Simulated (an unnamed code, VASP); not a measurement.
Zr3CdC in VASP and in the unnamed code

```xyz
5
Lattice="4.3362 0.0000 0.0000 0.0000 4.3362 0.0000 0.0000 0.0000 4.3362" Properties=species:S:1:pos:R:3 pbc="T T T"
Zr    0.0000    2.1681    2.1681
Zr    2.1681    0.0000    2.1681
Zr    2.1681    2.1681    0.0000
Cd    0.0000    0.0000    0.0000
C     2.1681    2.1681    2.1681
```

Alike in both runs: task relaxation of cell and atoms; functional PBE; k mesh 4 × 4 × 4; occupations gaussian, width 0.1 eV; no spin polarisation.

```csv
,VASP,unnamed code
version,VASP 6.6.1,unnamed code
potentials or method,"VASP PAW PBE potentials, release 64 (Zr_sv, Cd, C)","scalar-relativistic, plane waves, PAW"
plane-wave cutoff (eV),600,420
valence electrons in the cell,52,60
```

|  | VASP | unnamed code | unnamed code less VASP |
| --- | --- | --- | --- |
| gap on the k mesh at the Fermi level, each at its own relaxed structure (eV) | none | none | - |
| relaxed volume (Å³/atom) | 19.16 | 19.09 | -0.068 |
| relaxed length of the cell vector where the two differ most in proportion (Å) | 4.576 | 4.570 | -0.0054 |

A gap of «none» marks a metal or a gap that the smearing closes. VASP's potentials hold 52 valence electrons a cell and the unnamed code's 60, so a difference there can come from the potentials and not from the codes.

The k mesh is coarse, so the values compare programs but aren't converged. Noted on VASP's run: the volume moved by over 15 %.

Cost of the runs:

- unnamed code: 4 s of wall time on 1 thread of an AMD EPYC 9R45 (Zen 5), started by `dft run input.yaml --threads 1 --pin off --max-ram 2048MiB --backend cpu --events-out ev --progress --plain --runs-dir out`.

Each run was timed once on a host shared with other jobs, which can slow it. The unnamed code's time covers its whole relaxation, of 5 steps. The unnamed code was a development build. These times show the scale of the cost.
